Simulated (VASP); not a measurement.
Input of a VASP 6.6.1 run:

The input POSCAR:

```
CaS
1.0
    0.0000000000      2.8430000000      2.8430000000
    2.8430000000      0.0000000000      2.8430000000
    2.8430000000      2.8430000000      0.0000000000
Ca S
1 1
Direct
    0.0000000000      0.0000000000      0.0000000000
    0.5000000000      0.5000000000      0.5000000000
```

INCAR.step1

```
SYSTEM = CaS
GGA = PE
ISMEAR = 0
SIGMA = 0.03
LWAVE = .FALSE.
LCHARG = .TRUE.
NBANDS = 24
PREC = Accurate
LASPH = .TRUE.
LREAL = .FALSE.
ALGO = Normal
EDIFF = 1E-6
NELM = 120
GGA_COMPAT = .FALSE.
ENCUT = 300
EFERMI = MIDGAP
```

File KPOINTS.step1:

```
k-points
0
Gamma
  7 7 7
```

The input INCAR.step2:

```
SYSTEM = CaS
GGA = PE
ISMEAR = -5
LWAVE = .FALSE.
LCHARG = .FALSE.
NBANDS = 24
PREC = Accurate
LASPH = .TRUE.
LREAL = .FALSE.
ALGO = Normal
EDIFF = 1E-6
NELM = 120
GGA_COMPAT = .FALSE.
ENCUT = 300
EFERMI = MIDGAP
NEDOS = 2001
LORBIT = 11
EMIN = -13.0295
EMAX = 11.9705
ICHARG = 11
```

KPOINTS.step2

```
Automatic mesh
0
Gamma
  11 11 11
  0 0 0
```

Potentials or basis: VASP PAW PBE potentials, release 64 (Ca_sv, S).

Command:

```bash
$ cat potpaw_PBE.64/Ca_sv/POTCAR potpaw_PBE.64/S/POTCAR > POTCAR
$ cp INCAR.step1 INCAR
$ cp KPOINTS.step1 KPOINTS
$ mpirun -np 1 vasp_std > vasp.out
$ cp INCAR.step2 INCAR
$ cp KPOINTS.step2 KPOINTS
$ mpirun -np 1 vasp_std > vasp.out
```

(1) Predict the band gap on the k mesh.

## Answers

(1) 2.37 eV (least direct gap 3.17 eV).

Caveat: an odd mesh through Γ misses points on the zone boundary, where band edges can lie.

Time and hardware: the VASP run behind this (2 atoms in its input) took 20 s of wall time on one MPI rank of Intel Xeon Platinum 8259CL (Skylake/Cascade Lake). The host was shared, so the time is rough.
